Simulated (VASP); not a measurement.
# K (P6_3/mmc) in VASP: single point with PBE+D3(BJ)

Aim: the single point of K with PBE+D3(BJ).

Everything below comes from runs of VASP 6.6.1. Logs are shortened: lines on timing, memory, paths and dates and some standing lists are left out, and cuts for length are marked.

## (1) The cell of the first run

It takes space group P6_3/mmc (No. 194, hexagonal). The conventional cell has a = 4.609 Å, b = 4.609 Å, c = 14.969 Å, α = 90.00°, β = 90.00°, γ = 120.00°.

## (2) Single point, PBE+D3(BJ)

The input, INCAR:

```
ALGO = Fast
EDIFF = 1E-6
ENCUT = 520
GGA = PE
ISIF = 2
ISMEAR = 0
IVDW = 12
LASPH = T
LCHARG = T
LELF = T
LREAL = F
LVHAR = T
LWAVE = F
NBANDS = 26
NELM = 80
PREC = Accurate
SIGMA = 0.1
```

The input, KPOINTS:

```
k-points
0
Gamma
  12 12 4
```

The input, POSCAR:

```
K
1.0
    4.6094756171      0.0000000000      0.0000000000
   -2.3047378085      3.9919229825      0.0000000000
    0.0000000000      0.0000000000     14.9692499810
K
4
Direct
    0.0000000000      0.0000000000      0.0000000000
    0.3333333333      0.6666666667      0.7500000000
    0.0000000000      0.0000000000      0.5000000000
    0.6666666667      0.3333333333      0.2500000000
```

Potentials or basis: VASP PAW PBE potentials, release 64 (K_sv).

Launch:

```sh
$ cat potpaw_PBE.64/K_sv/POTCAR > POTCAR
$ mpirun -np 1 vasp_std > vasp.out
```

OUTCAR:

```text
EDIFF = 1E-6
   ENCUT = 520
   GGA = PE
   ISIF = 2
   ISMEAR = 0
   IVDW = 12
   LASPH = T
   LREAL = F
   NELM = 80
   PREC = Accurate
 IVDW          = 12

 ion  position               nearest neighbor table
   1  0.000  0.000  0.000-
   2  0.333  0.667  0.750-
   3  0.000  0.000  0.500-
   4  0.667  0.333  0.250-

  LATTYP: Found a hexagonal cell.
 ALAT       =     4.6094756171
 C/A-ratio  =     3.2474952087

  Lattice vectors:

 A1 = (   4.6094756171,   0.0000000000,   0.0000000000)
 A2 = (  -2.3047378085,   3.9919229825,   0.0000000000)
 A3 = (   0.0000000000,   0.0000000000,  14.9692499810)

Analysis of symmetry for initial positions (statically):
=====================================================================
 Subroutine PRICEL returns:
 Original cell was already a primitive cell.

 Routine SETGRP: Setting up the symmetry group for a
 hexagonal supercell.

 Subroutine GETGRP returns: Found 24 space group operations
 (whereof 12 operations were pure point group operations)
 out of a pool of 24 trial point group operations.

The static configuration has the point symmetry D_3d.
 The point group associated with its full space group is D_6h.

Analysis of symmetry for dynamics (positions and initial velocities):
=====================================================================
 Subroutine PRICEL returns:
 Original cell was already a primitive cell.

 Routine SETGRP: Setting up the symmetry group for a
 hexagonal supercell.

 Subroutine GETGRP returns: Found 24 space group operations
 (whereof 12 operations were pure point group operations)
 out of a pool of 24 trial point group operations.

The dynamic configuration has the point symmetry D_3d.
 The point group associated with its full space group is D_6h.

 Subroutine INISYM returns: Found 24 space group operations
 (whereof 12 operations are pure point group operations),
 and found     1 'primitive' translations

----------------------------------------------------------------------------------------

                                     Primitive cell

  volume of cell :     275.4443

  direct lattice vectors                    reciprocal lattice vectors
     4.609475617  0.000000000  0.000000000     0.216944417  0.125252917  0.000000000
    -2.304737809  3.991922983  0.000000000     0.000000000  0.250505835  0.000000000
     0.000000000  0.000000000 14.969249981     0.000000000  0.000000000  0.066803614

  length of vectors
     4.609475617  4.609475617 14.969249981     0.250505835  0.250505835  0.066803614

  position of ions in fractional coordinates (direct lattice)
     0.000000000  0.000000000  0.000000000
     0.333333333  0.666666667  0.750000000
     0.000000000  0.000000000  0.500000000
     0.666666667  0.333333333  0.250000000

  ion indices of the primitive-cell ions
   primitive index   ion index
                 1           1
                 2           2
                 3           3
                 4           4

----------------------------------------------------------------------------------------

 KPOINTS: k-points

Automatic generation of k-mesh.
 Grid dimensions read from file:
 generate k-points for:   12   12    4

 Generating k-lattice:

  Cartesian coordinates                     Fractional coordinates (reciprocal lattice)
     0.018078701  0.010437743  0.000000000     0.083333333 -0.000000000  0.000000000
     0.000000000  0.020875486  0.000000000     0.000000000  0.083333333  0.000000000
     0.000000000  0.000000000  0.016700904     0.000000000  0.000000000  0.250000000

  Length of vectors
     0.020875486  0.020875486  0.016700904

  Shift w.r.t. Gamma in fractional coordinates (k-lattice)
     0.000000000  0.000000000  0.000000000

 Subroutine IBZKPT returns following result:
 ===========================================

 Found     57 irreducible k-points:

 Following reciprocal coordinates:
            Coordinates               Weight
  0.000000  0.000000  0.000000      1.000000
  0.083333  0.000000  0.000000      6.000000
  0.166667  0.000000  0.000000      6.000000
  0.250000  0.000000  0.000000      6.000000
  0.333333  0.000000  0.000000      6.000000
  0.416667 -0.000000  0.000000      6.000000
[... 16 lines left out ...]
  0.250000  0.000000  0.250000     12.000000
  0.333333  0.000000  0.250000     12.000000
 [... further k-points ...]
   k-points           NKPTS =     57   k-points in BZ     NKDIM =     57   number of bands    NBANDS=     26
   number of dos      NEDOS =    301   number of ions     NIONS =      4
   total plane-waves  NPLWV = 145152
   dimension x,y,z NGX =    36 NGY =   36 NGZ =  112
   dimension x,y,z NGXF=    72 NGYF=   72 NGZF=  224
   ions per type =               4
   NGX,Y,Z   is equivalent  to a cutoff of  12.98, 12.98, 12.44 a.u.
   NGXF,Y,Z  is equivalent  to a cutoff of  25.97, 25.97, 24.88 a.u.
 SYSTEM =  unknown system
   PREC   = accura    normal or accurate (medium, high low for compatibility)
   ISTART =      0    job   : 0-new  1-cont  2-samecut
   ICHARG =      2    charge: 1-file 2-atom 10-const
   ISPIN  =      1    spin polarized calculation?
   LNONCOLLINEAR =      F non collinear calculations
   LSORBIT =      F    spin-orbit coupling
   LASPH  =      T    aspherical Exc in radial PAW
   ENCUT  =  520.0 eV  38.22 Ry    6.18 a.u.   8.57  8.57 27.83*2*pi/ulx,y,z
   NELM   =     80;   NELMIN=  2; NELMDL= -5     # of ELM steps
   EDIFF  = 0.1E-05   stopping-criterion for ELM
   LREAL  =      F    real-space projection
   EDIFFG = 0.1E-04   stopping-criterion for IOM
   NSW    =      0    number of steps for IOM
   IBRION =     -1    ionic relax: 0-MD 1-quasi-New 2-CG
   NFREE  =      0    steps in history (QN), initial steepest desc. (CG)
   ISIF   =      2    stress and relaxation
   ISYM   =      2    0-nonsym 1-usesym 2-fastsym
   POTIM  = 0.5000    time-step for ionic-motion
   TEBEG  =    0.0;   TEEND  =   0.0 temperature during run
   PSTRESS=    0.0 pullay stress
   NELECT =      36.0000    total number of electrons
   NUPDOWN=      -1.0000    fix difference up-down
   EMIN   =  10.00;   EMAX   =-10.00  energy-range for DOS
   EFERMI =   0.00;   METHOD = LEGACY
   ISMEAR =     0;   SIGMA  =   0.10  broadening in eV -4-tet -1-fermi 0-gaus
   EFERMI_NEDOS =   21; number of points for ismear=-14 and -15
   IALGO  =     68    algorithm
   IMIX   =      4    mixing-type and parameters
     AMIX     =   0.40;   BMIX     =  1.00
     AMIX_MAG =   1.60;   BMIX_MAG =  1.00
  volume/ion in A,a.u.               =      68.86       464.70
  Fermi-wavevector in a.u.,A,eV,Ry     =   0.830802  1.569989  9.391186  0.690233
  Thomas-Fermi vector in A             =   1.943582
   LORBIT       =      0    0 simple, 1 ext, 2 COOP (PROOUT), +10 PAW based schemes
   GGA     = PE    functional components
   LHFCALC =     F    Hartree Fock is set to
   AEXX    =    0.0000 exact exchange contribution
   IVDW    =    12    specifies the selected vdW correction
   LEPSILON=     F    determine dielectric tensor
   LRPA    =     F    only Hartree local field effects (RPA)
 non-spin polarized calculation
 RMM-DIIS sequential band-by-band and
 Gauss-broadening in eV      SIGMA  =   0.10
  energy-cutoff  :      520.00
  volume of cell :      275.44
 maximum number of plane-waves:      7466
 NGX is ok and might be reduce to    36
   NGX = 17   NGY = 17   NGZ = 55

 number of electron      35.9999996 magnetization

 Free energy of the ion-electron system (eV)
  ---------------------------------------------------
  ext. energy  EPLUGINS =         0.00000000
  ---------------------------------------------------
  free energy    TOTEN  =        -4.18332756 eV

  energy without entropy =       -4.17067634  energy(sigma->0) =       -4.17700195

 E-fermi :   0.0320     XC(G=0):  -5.8119

 val. band max:        0.0250581680   @ k =   0.2500   0.2500   0.2500
 cond. band min:       0.0634867273   @ k =   0.4167   0.0833   0.5000
 fundamental gap:      0.0384285593
 Fermi energy:         0.0319571828

 k-point     1 :       0.0000    0.0000    0.0000
  band No.  band energies     occupation
      1     -32.0603      2.00000
      2     -32.0580      2.00000
      3     -32.0574      2.00000
      4     -32.0551      2.00000
      5     -15.5909      2.00000
      6     -15.5491      2.00000
[... 18 lines left out ...]
     25       4.1147      0.00000
     26       4.2082      0.00000

 k-point     2 :       0.0833    0.0000    0.0000
  band No.  band energies     occupation
      1     -32.0600      2.00000
      2     -32.0577      2.00000
      3     -32.0572      2.00000
      4     -32.0549      2.00000
      5     -15.5890      2.00000
      6     -15.5497      2.00000
[... 18 lines left out ...]
     25       3.9710      0.00000
     26       4.0094      0.00000

 k-point     3 :       0.1667    0.0000    0.0000
  band No.  band energies     occupation
      1     -32.0592      2.00000
      2     -32.0571      2.00000
      3     -32.0566      2.00000
      4     -32.0545      2.00000
      5     -15.5837      2.00000
      6     -15.5525      2.00000
[... 18 lines left out ...]
     25       3.4588      0.00000
     26       3.4825      0.00000

 k-point     4 :       0.2500    0.0000    0.0000
  band No.  band energies     occupation
      1     -32.0580      2.00000
      2     -32.0563      2.00000
      3     -32.0558      2.00000
      4     -32.0541      2.00000
      5     -15.5761      2.00000
      6     -15.5610      2.00000
[... 18 lines left out ...]
     25       3.0288      0.00000
     26       3.0384      0.00000

 k-point     5 :       0.3333    0.0000    0.0000
  band No.  band energies     occupation
      1     -32.0567      2.00000
      2     -32.0555      2.00000
      3     -32.0550      2.00000
      4     -32.0537      2.00000
      5     -15.5749      2.00000
      6     -15.5739      2.00000
[... 18 lines left out ...]
     25       2.8043      0.00000
     26       2.8891      0.00000

 k-point     6 :       0.4167   -0.0000    0.0000
  band No.  band energies     occupation
      1     -32.0557      2.00000
      2     -32.0549      2.00000
      3     -32.0544      2.00000
      4     -32.0535      2.00000
      5     -15.5845      2.00000
      6     -15.5833      2.00000
[... 427 lines left out ...]
 k-point    21 :       0.0833    0.0000    0.2500
  band No.  band energies     occupation
      1     -32.0598      2.00000
      2     -32.0585      2.00000
      3     -32.0565      2.00000
      4     -32.0551      2.00000
      5     -15.5860      2.00000
      6     -15.5645      2.00000
[... 18 lines left out ...]
     25       3.8922      0.00000
     26       4.2440      0.00000

 k-point    22 :       0.1667    0.0000    0.2500
  band No.  band energies     occupation
      1     -32.0590      2.00000
      2     -32.0578      2.00000
      3     -32.0560      2.00000
      4     -32.0547      2.00000
      5     -15.5813      2.00000
      6     -15.5642      2.00000
[... 18 lines left out ...]
     25       3.4201      0.00000
     26       3.6017      0.00000

 k-point    23 :       0.2500    0.0000    0.2500
  band No.  band energies     occupation
      1     -32.0579      2.00000
      2     -32.0568      2.00000
      3     -32.0553      2.00000
      4     -32.0542      2.00000
      5     -15.5750      2.00000
      6     -15.5666      2.00000
[... 18 lines left out ...]
     25       2.9751      0.00000
     26       3.2037      0.00000

 k-point    24 :       0.3333    0.0000    0.2500
  band No.  band energies     occupation
      1     -32.0566      2.00000
      2     -32.0558      2.00000
      3     -32.0546      2.00000
      4     -32.0538      2.00000
      5     -15.5759      2.00000
      6     -15.5702      2.00000
[... 18 lines left out ...]
     25       2.6893      0.00000
     26       2.8188      0.00000

 [... further k-points ...]

------------------------ aborting loop because EDIFF is reached ----------------------------------------

 Edisp (eV)   -0.48361

 E8    (eV) :    -0.2601

  FORCE on cell =-STRESS in cart. coord.  units (eV):
  Direction    XX          YY          ZZ          XY          YZ          ZX
  --------------------------------------------------------------------------------------
  -------------------------------------------------------------------------------------
  Total       0.00469     0.00469    -0.00007     0.00000    -0.00000     0.00000
  in kB       0.02730     0.02730    -0.00043     0.00000    -0.00000     0.00000
  external pressure =        0.02 kB  Pullay stress =        0.00 kB

 VOLUME and BASIS-vectors are now :
 -----------------------------------------------------------------------------
  energy-cutoff  :      520.00
  volume of cell :      275.44
      direct lattice vectors                 reciprocal lattice vectors
     4.609475617  0.000000000  0.000000000     0.216944417  0.125252917  0.000000000
    -2.304737809  3.991922983  0.000000000     0.000000000  0.250505835  0.000000000
     0.000000000  0.000000000 14.969249981     0.000000000  0.000000000  0.066803614

 POSITION                                       TOTAL-FORCE (eV/Angst)
 -----------------------------------------------------------------------------------
      0.00000      0.00000      0.00000        -0.000000      0.000000     -0.000000
     -0.00000      2.66128     11.22694         0.000000     -0.000000     -0.000000
      0.00000      0.00000      7.48462        -0.000000      0.000000     -0.000000
      2.30474      1.33064      3.74231        -0.000000      0.000000      0.000000
 -----------------------------------------------------------------------------------
    total drift:                               -0.000000      0.000000      0.000000

  FREE ENERGIE OF THE ION-ELECTRON SYSTEM (eV)
  ---------------------------------------------------
  free  energy   TOTEN  =        -4.6669374737 eV

  energy  without entropy=       -4.6542862567  energy(sigma->0) =       -4.66061187
```

Wall time 9.6 min (1 thread of Oxide Virtual Turin-like, shared host); peak memory 0.52 GiB.

What came out:

```
Free energy                : -4.6669 eV
Pressure                   : 0.0 GPa
Band gap on the k mesh     : zero (band 18 reaches 0.93 eV, above the bottom of band 19 at -1.46 eV)
Dispersion energy per atom : -0.121 eV
```

Caveat: pairwise dispersion overbinds metals, which lowers pressure and volume.
